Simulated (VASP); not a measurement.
Input of a VASP 6.6.1 run:

The input INCAR:

```
PREC = Accurate
ENCUT = 520
EDIFF = 1E-8
ISMEAR = 0
SIGMA = 0.01
LREAL = Auto
LASPH = True
NELM = 80
ALGO = Normal
ISIF = 2
LWAVE = False
LCHARG = False
GGA = PE
LEFG = True
NBANDS = 546
LUSENCCL = False
```

The input KPOINTS:

```
Automatic mesh
0
Gamma
  1 1 1
  0.5 0.5 0.5
```

The input POSCAR:

```
Si
1.0
   16.2930000000      0.0000000000      0.0000000000
    0.0000000000     16.2930000000      0.0000000000
    0.0000000000      0.0000000000     16.2930000000
Si
216
Direct
    0.0000000000      0.0000000000      0.0000000000
    0.0000000000      0.1666666700      0.1666666700
    0.1666666700      0.0000000000      0.1666666700
    0.1666666700      0.1666666700      0.0000000000
    0.0833333300      0.0833333300      0.0833333300
    0.0833333300      0.2500000000      0.2500000000
[... 208 lines left out ...]
    0.9166666700      0.7500000000      0.9166666700
    0.9166666700      0.9166666700      0.7500000000
```

Potentials or basis: VASP PAW PBE potentials, release 64 (Si).

Launch:

```sh
$ cat potpaw_PBE.64/Si/POTCAR > POTCAR
$ mpirun -np 1 vasp_std > vasp.out
```

Problem. What does it give for the pressure?

Solution. 2.0 GPa.

Problem. Predict the band gap on the k mesh.

Solution. 1.51 eV.

Run time: the VASP run behind this (216 atoms in its input) took 5.9 min of wall time on one NVIDIA H100 GPU, with one MPI rank of AMD EPYC 7R13 (Zen 3). The host and GPU were shared with other jobs.
